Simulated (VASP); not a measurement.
# PdF (zincblende type) (F-43m) in VASP: a series of runs, part 2 of 2

VASP 6.6.1.

## Step 3: Single point, LDA

The input, INCAR:

```
SYSTEM = PdF
PREC = Accurate
ENCUT = 600
EDIFF = 1E-6
ISMEAR = -1
SIGMA = 0.05
LREAL = .False.
LASPH = .True.
NELM = 120
ALGO = Normal
ISIF = 2
LWAVE = .False.
LCHARG = .False.
NBANDS = 16
GGA_COMPAT = .False.
```

The input, KPOINTS:

```
Automatic mesh
0
Gamma
  16 16 16
  0 0 0
```

The input, POSCAR:

```
PdF
1.0
    0.0000000000      2.2916648059      2.2916648059
    2.2916648059      0.0000000000      2.2916648059
    2.2916648059      2.2916648059      0.0000000000
Pd F
1 1
Direct
    0.0000000000      0.0000000000      0.0000000000
    0.2500000000      0.2500000000      0.2500000000
```

Potentials or basis: VASP PAW LDA potentials, release 64 (Pd, F).

Launch:

```console
$ cat potpaw_LDA.64/Pd/POTCAR potpaw_LDA.64/F/POTCAR > POTCAR
$ mpirun -np 1 vasp_std > vasp.out
```

OUTCAR:

```text
SYSTEM = PdF
   PREC = Accurate
   ENCUT = 600
   EDIFF = 1E-6
   ISMEAR = -1
   LREAL = .False.
   LASPH = .True.
   NELM = 120
   ISIF = 2

 ion  position               nearest neighbor table
   1  0.000  0.000  0.000-   2 1.98   2 1.98   2 1.98   2 1.98
   2  0.250  0.250  0.250-   1 1.98   1 1.98   1 1.98   1 1.98

  LATTYP: Found a face centered cubic cell.
 ALAT       =     4.5833296118

  Lattice vectors:

 A1 = (   0.0000000000,   2.2916648059,   2.2916648059)
 A2 = (   2.2916648059,   0.0000000000,   2.2916648059)
 A3 = (   2.2916648059,   2.2916648059,   0.0000000000)

Analysis of symmetry for initial positions (statically):
=====================================================================
 Subroutine PRICEL returns:
 Original cell was already a primitive cell.

 Routine SETGRP: Setting up the symmetry group for a
 face centered cubic supercell.

 Subroutine GETGRP returns: Found 24 space group operations
 (whereof 24 operations were pure point group operations)
 out of a pool of 48 trial point group operations.

The static configuration has the point symmetry T_d .

Analysis of symmetry for dynamics (positions and initial velocities):
=====================================================================
 Subroutine PRICEL returns:
 Original cell was already a primitive cell.

 Routine SETGRP: Setting up the symmetry group for a
 face centered cubic supercell.

 Subroutine GETGRP returns: Found 24 space group operations
 (whereof 24 operations were pure point group operations)
 out of a pool of 48 trial point group operations.

The dynamic configuration has the point symmetry T_d .

 Subroutine INISYM returns: Found 24 space group operations
 (whereof 24 operations are pure point group operations),
 and found     1 'primitive' translations

----------------------------------------------------------------------------------------

                                     Primitive cell
[... 109 lines left out ...]
   IMIX   =      4    mixing-type and parameters
     AMIX     =   0.40;   BMIX     =  1.00
     AMIX_MAG =   1.60;   BMIX_MAG =  1.00
  volume/ion in A,a.u.               =      12.04        81.22
  Fermi-wavevector in a.u.,A,eV,Ry     =   1.457908  2.755046 28.919115  2.125495
  Thomas-Fermi vector in A             =   2.574654
   LORBIT       =      0    0 simple, 1 ext, 2 COOP (PROOUT), +10 PAW based schemes
   GGA     = CA    functional components
   LHFCALC =     F    Hartree Fock is set to
   AEXX    =    0.0000 exact exchange contribution
   IVDW    =     0    specifies the selected vdW correction
   LEPSILON=     F    determine dielectric tensor
   LRPA    =     F    only Hartree local field effects (RPA)
 non-spin polarized calculation
  energy-cutoff  :      600.00
  volume of cell :       24.07
 maximum number of plane-waves:       825
 NGX is ok and might be reduce to    28

 number of electron      17.0000003 magnetization

 Free energy of the ion-electron system (eV)
  ---------------------------------------------------
  ext. energy  EPLUGINS =         0.00000000
  ---------------------------------------------------
  free energy    TOTEN  =        -7.83688950 eV

  energy without entropy =       -7.80840258  energy(sigma->0) =       -7.82264604

 E-fermi :   7.3276     XC(G=0): -12.4175

 val. band max:        7.3152438291   @ k =   0.3750   0.1875   0.0000
 cond. band min:       7.3280056712   @ k =  -0.3750   0.1250   0.0000
 fundamental gap:      0.0127618421
 Fermi energy:         7.3276381167

 k-point     1 :       0.0000    0.0000    0.0000
  band No.  band energies     occupation
      1     -18.8064      2.00000
      2      -1.6796      2.00000
      3      -1.6796      2.00000
      4      -1.6796      2.00000
      5       5.2504      2.00000
      6       5.2504      2.00000
[... 433 lines left out ...]
      3      -1.6452      2.00000
      4      -1.6262      2.00000
      5       5.1663      2.00000
      6       5.2536      2.00000
[... 8 lines left out ...]
     15      27.6892      0.00000
     16      28.7806      0.00000

 [... further k-points ...]

------------------------ aborting loop because EDIFF is reached ----------------------------------------

  FORCE on cell =-STRESS in cart. coord.  units (eV):
  Direction    XX          YY          ZZ          XY          YZ          ZX
  --------------------------------------------------------------------------------------
  -------------------------------------------------------------------------------------
  Total        7.0180832      7.0180832      7.0180832     -0.0000000      0.0000000     -0.0000000
  in kB      467.1386650    467.1386650    467.1386650     -0.0000000      0.0000000     -0.0000000
  external PRESSURE =     467.1386650 kB  Pullay stress =       0.0000000 kB

 VOLUME and BASIS-vectors are now :
 -----------------------------------------------------------------------------
  energy-cutoff  :      600.00
  volume of cell :       24.07
      direct lattice vectors                 reciprocal lattice vectors
     0.000000000  2.291664806  2.291664806    -0.218181995  0.218181995  0.218181995
     2.291664806  0.000000000  2.291664806     0.218181995 -0.218181995  0.218181995
     2.291664806  2.291664806  0.000000000     0.218181995  0.218181995 -0.218181995

 POSITION                                       TOTAL-FORCE (eV/Angst)
 -----------------------------------------------------------------------------------
      0.00000      0.00000      0.00000         0.000000      0.000000      0.000000
      1.14583      1.14583      1.14583        -0.000000     -0.000000     -0.000000
 -----------------------------------------------------------------------------------
    total drift:                                0.000000      0.000000      0.000000

  FREE ENERGIE OF THE ION-ELECTRON SYSTEM (eV)
  ---------------------------------------------------
  free  energy   TOTEN  =        -7.8368895019 eV

  energy  without entropy=       -7.8084025807  energy(sigma->0) =       -7.82264604
```

OSZICAR:

```text
N       E                     dE             d eps       ncg     rms          rms(c)
DAV:   1     0.101273433494E+03    0.10127E+03   -0.92405E+03  4648   0.111E+03
DAV:   2    -0.574159938410E+01   -0.10702E+03   -0.98617E+02  5504   0.269E+02
DAV:   3    -0.820763903837E+01   -0.24660E+01   -0.24567E+01  5968   0.414E+01
DAV:   4    -0.822248674246E+01   -0.14848E-01   -0.14847E-01  5864   0.341E+00
DAV:   5    -0.822268760590E+01   -0.20086E-03   -0.20086E-03  5936   0.382E-01    0.177E+01
DAV:   6    -0.787711303276E+01    0.34557E+00   -0.10439E+00  5288   0.134E+01    0.115E+01
DAV:   7    -0.784544802051E+01    0.31665E-01   -0.16465E-01  4872   0.579E+00    0.666E+00
DAV:   8    -0.783701106576E+01    0.84370E-02   -0.12325E-02  5600   0.136E+00    0.140E-01
DAV:   9    -0.783689368504E+01    0.11738E-03   -0.11056E-03  5608   0.307E-01    0.678E-02
DAV:  10    -0.783689240851E+01    0.12765E-05   -0.41942E-05  5832   0.724E-02    0.804E-02
DAV:  11    -0.783688947580E+01    0.29327E-05   -0.20032E-06  4496   0.224E-02    0.103E-02
DAV:  12    -0.783688950186E+01   -0.26056E-07   -0.14828E-06  3568   0.124E-02
   1 F= -.78368895E+01 E0= -.78226460E+01  d E =-.284869E-01
```

stdout:

```text
POSCAR found type information on POSCAR PdF
 POSCAR found :  2 types and       2 ions
 scaLAPACK will be used
 LDA part: xc-table for (Slater(with rela. corr.)+CA(PZ))
 , standard interpolation
 POSCAR, INCAR and KPOINTS ok, starting setup
 FFT: planning ... GRIDC
 FFT: planning ... GRID_SOFT
 FFT: planning ... GRID
 WAVECAR not read
 entering main loop
```

It took 52 s on 1 thread of Intel Xeon 8481C, shared host; peak memory 0.19 GiB.

Results:

* Free energy: -7.8369 eV
* Pressure: 46.7 GPa
* Band gap on the k mesh: zero (an odd number of electrons rules out a gap without spin polarisation)

Caveat: the cell stands under pressure; an odd number of electrons without spin polarisation forces a metal; a magnetic or distorted state may lie lower.
